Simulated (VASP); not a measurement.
# HfN (Fm-3m) in VASP: single point with PBE

Aim: the single point of HfN with PBE.

All numbers are computed with VASP 6.6.1; they aren't measurements. Logs are shortened: lines on timing, memory, paths and dates and some standing lists are left out, and cuts for length are marked.

## 1. The cell of the first run

Symmetry: Fm-3m, No. 225, cubic system. The conventional cell has a = 4.548 Å, b = 4.548 Å, c = 4.548 Å, α = 90.00°, β = 90.00°, γ = 90.00°. Within 3.0 Å of Hf (site symmetry m-3m) lie 6 N at 2.27 Å. Within 3.0 Å of N (site symmetry m-3m) lie 6 Hf at 2.27 Å.

## 2. Single point, PBE

INCAR reads:

```
SYSTEM = HfN
ALGO = Normal
EDIFF = 1E-6
ENCUT = 600
GGA = PE
GGA_COMPAT = .FALSE.
ISIF = 2
ISMEAR = 0
LASPH = .TRUE.
LCHARG = .FALSE.
LREAL = .FALSE.
LWAVE = .FALSE.
NBANDS = 14
NELM = 120
PREC = Accurate
SIGMA = 0.1
```

KPOINTS reads:

```
k-points
0
G
  16 16 16
  0 0 0
```

POSCAR reads:

```
HfN
1.0
    0.0000000000      2.2739805769      2.2739805769
    2.2739805769      0.0000000000      2.2739805769
    2.2739805769      2.2739805769      0.0000000000
Hf N
1 1
Direct
    0.0000000000      0.0000000000      0.0000000000
    0.5000000000      0.5000000000      0.5000000000
```

Potentials or basis: VASP PAW PBE potentials, release 64 (Hf_pv, N).

Run with:

```
$ cat potpaw_PBE.64/Hf_pv/POTCAR potpaw_PBE.64/N/POTCAR > POTCAR
$ mpirun -np 1 vasp_std > vasp.out
```

OUTCAR:

```text
SYSTEM = HfN
   EDIFF = 1E-6
   ENCUT = 600
   GGA = PE
   ISIF = 2
   ISMEAR = 0
   LASPH = .TRUE.
   LREAL = .FALSE.
   NELM = 120
   PREC = Accurate

 ion  position               nearest neighbor table
   1  0.000  0.000  0.000-   2 2.27   2 2.27   2 2.27   2 2.27   2 2.27   2 2.27
   2  0.500  0.500  0.500-   1 2.27   1 2.27   1 2.27   1 2.27   1 2.27   1 2.27

  LATTYP: Found a face centered cubic cell.
 ALAT       =     4.5479611538

  Lattice vectors:

 A1 = (   0.0000000000,   2.2739805769,   2.2739805769)
 A2 = (   2.2739805769,   0.0000000000,   2.2739805769)
 A3 = (   2.2739805769,   2.2739805769,   0.0000000000)

Analysis of symmetry for initial positions (statically):
=====================================================================
 Subroutine PRICEL returns:
 Original cell was already a primitive cell.

 Routine SETGRP: Setting up the symmetry group for a
 face centered cubic supercell.

 Subroutine GETGRP returns: Found 48 space group operations
 (whereof 48 operations were pure point group operations)
 out of a pool of 48 trial point group operations.

The static configuration has the point symmetry O_h .

Analysis of symmetry for dynamics (positions and initial velocities):
=====================================================================
 Subroutine PRICEL returns:
 Original cell was already a primitive cell.

 Routine SETGRP: Setting up the symmetry group for a
 face centered cubic supercell.

 Subroutine GETGRP returns: Found 48 space group operations
 (whereof 48 operations were pure point group operations)
 out of a pool of 48 trial point group operations.

The dynamic configuration has the point symmetry O_h .

 Subroutine INISYM returns: Found 48 space group operations
 (whereof 48 operations are pure point group operations),
 and found     1 'primitive' translations

----------------------------------------------------------------------------------------

                                     Primitive cell

  volume of cell :      23.5175

  direct lattice vectors                    reciprocal lattice vectors
     0.000000000  2.273980577  2.273980577    -0.219878747  0.219878747  0.219878747
     2.273980577  0.000000000  2.273980577     0.219878747 -0.219878747  0.219878747
     2.273980577  2.273980577  0.000000000     0.219878747  0.219878747 -0.219878747

  length of vectors
     3.215894172  3.215894172  3.215894172     0.380841161  0.380841161  0.380841161

  position of ions in fractional coordinates (direct lattice)
     0.000000000  0.000000000  0.000000000
     0.500000000  0.500000000  0.500000000

  ion indices of the primitive-cell ions
[... 89 lines left out ...]
   EFERMI =   0.00;   METHOD = LEGACY
   ISMEAR =     0;   SIGMA  =   0.10  broadening in eV -4-tet -1-fermi 0-gaus
   EFERMI_NEDOS =   21; number of points for ismear=-14 and -15
   IALGO  =     38    algorithm
   IMIX   =      4    mixing-type and parameters
     AMIX     =   0.40;   BMIX     =  1.00
     AMIX_MAG =   1.60;   BMIX_MAG =  1.00
  volume/ion in A,a.u.               =      11.76        79.35
  Fermi-wavevector in a.u.,A,eV,Ry     =   1.409208  2.663017 27.019372  1.985868
  Thomas-Fermi vector in A             =   2.531288
   LORBIT       =      0    0 simple, 1 ext, 2 COOP (PROOUT), +10 PAW based schemes
   GGA     = PE    functional components
   LHFCALC =     F    Hartree Fock is set to
   AEXX    =    0.0000 exact exchange contribution
   IVDW    =     0    specifies the selected vdW correction
   LEPSILON=     F    determine dielectric tensor
   LRPA    =     F    only Hartree local field effects (RPA)
 non-spin polarized calculation
 Gauss-broadening in eV      SIGMA  =   0.10
  energy-cutoff  :      600.00
  volume of cell :       23.52
 maximum number of plane-waves:       817
 NGX is ok and might be reduce to    28
   NGX = 13   NGY = 13   NGZ = 13

 number of electron      15.0000000 magnetization

 Free energy of the ion-electron system (eV)
  ---------------------------------------------------
  ext. energy  EPLUGINS =         0.00000000
  ---------------------------------------------------
  free energy    TOTEN  =       -21.76066358 eV

  energy without entropy =      -21.75770196  energy(sigma->0) =      -21.75918277

 E-fermi :   8.2092     XC(G=0): -12.6286

 val. band max:        8.2085217445   @ k =  -0.1250   0.0625   0.0000
 cond. band min:       8.2124437487   @ k =   0.3750   0.1250   0.0000
 fundamental gap:      0.0039220042
 Fermi energy:         8.2091924023

 k-point     1 :       0.0000    0.0000    0.0000
  band No.  band energies     occupation
      1     -23.0224      2.00000
      2     -23.0224      2.00000
      3     -23.0224      2.00000
      4      -9.1840      2.00000
      5       5.2051      2.00000
      6       5.2051      2.00000
      7       5.2051      2.00000
      8       7.8727      2.00000
      9       7.8727      2.00000
     10       7.8727      2.00000
     11       9.8181      0.00000
     12      10.1292      0.00000
     13      10.1292      0.00000
     14      17.7254      0.00000
[... 377 lines left out ...]
      1     -23.1109      2.00000
      2     -23.0448      2.00000
      3     -23.0243      2.00000
      4      -8.9588      2.00000
      5       4.1984      2.00000
      6       4.5619      2.00000
      7       4.8646      2.00000
      8       8.0305      1.98848
      9       8.0430      1.98122
     10       8.4671      0.00027
     11      10.1494      0.00000
     12      10.9269      0.00000
     13      11.1347      0.00000
     14      18.5012      0.00000

 [... further k-points ...]

------------------------ aborting loop because EDIFF is reached ----------------------------------------

  FORCE on cell =-STRESS in cart. coord.  units (eV):
  Direction    XX          YY          ZZ          XY          YZ          ZX
  --------------------------------------------------------------------------------------
  -------------------------------------------------------------------------------------
  Total       -0.3639469     -0.3639469     -0.3639469      0.0000000      0.0000000     -0.0000000
  in kB      -24.7946683    -24.7946683    -24.7946683      0.0000000      0.0000000     -0.0000000
  external PRESSURE =     -24.7946683 kB  Pullay stress =       0.0000000 kB

 VOLUME and BASIS-vectors are now :
 -----------------------------------------------------------------------------
  energy-cutoff  :      600.00
  volume of cell :       23.52
      direct lattice vectors                 reciprocal lattice vectors
     0.000000000  2.273980577  2.273980577    -0.219878747  0.219878747  0.219878747
     2.273980577  0.000000000  2.273980577     0.219878747 -0.219878747  0.219878747
     2.273980577  2.273980577  0.000000000     0.219878747  0.219878747 -0.219878747

 POSITION                                       TOTAL-FORCE (eV/Angst)
 -----------------------------------------------------------------------------------
      0.00000      0.00000      0.00000         0.000000      0.000000      0.000000
      2.27398      2.27398      2.27398         0.000000      0.000000     -0.000000
 -----------------------------------------------------------------------------------
    total drift:                                0.000000      0.000000      0.000000

  FREE ENERGIE OF THE ION-ELECTRON SYSTEM (eV)
  ---------------------------------------------------
  free  energy   TOTEN  =       -21.7606635836 eV

  energy  without entropy=      -21.7577019564  energy(sigma->0) =      -21.75918277
```

It took 46 s on 1 thread of Intel Xeon (Emerald Rapids), shared host; peak memory 0.21 GiB.

What came out:

```
Free energy            : -21.7607 eV
Pressure               : -2.5 GPa
Band gap on the k mesh : zero (an odd number of electrons rules out a gap without spin polarisation)
```

Levels at points of the mesh, in eV from the Fermi level:
| k point | band 5 | band 6 | band 7 | band 8 | band 9 | band 10 | band 11 | band 12 |
| --- | --- | --- | --- | --- | --- | --- | --- | --- |
| (0.00, 0.00, 0.00) | -3.00 | -3.00 | -3.00 | -0.34 | -0.34 | -0.34 | 1.61 | 1.92 |
| (0.50, 0.00, 0.00) | -8.77 | -6.08 | -6.08 | 3.19 | 3.60 | 3.60 | 4.32 | 8.60 |
| (0.50, 0.50, 0.00) | -5.41 | -3.72 | -3.68 | -3.68 | 3.99 | 5.36 | 5.37 | 5.37 |

Caveat: spin-orbit coupling is left out, which moves the levels of the heavy elements; an odd number of electrons without spin polarisation forces a metal; a magnetic or distorted state may lie lower.
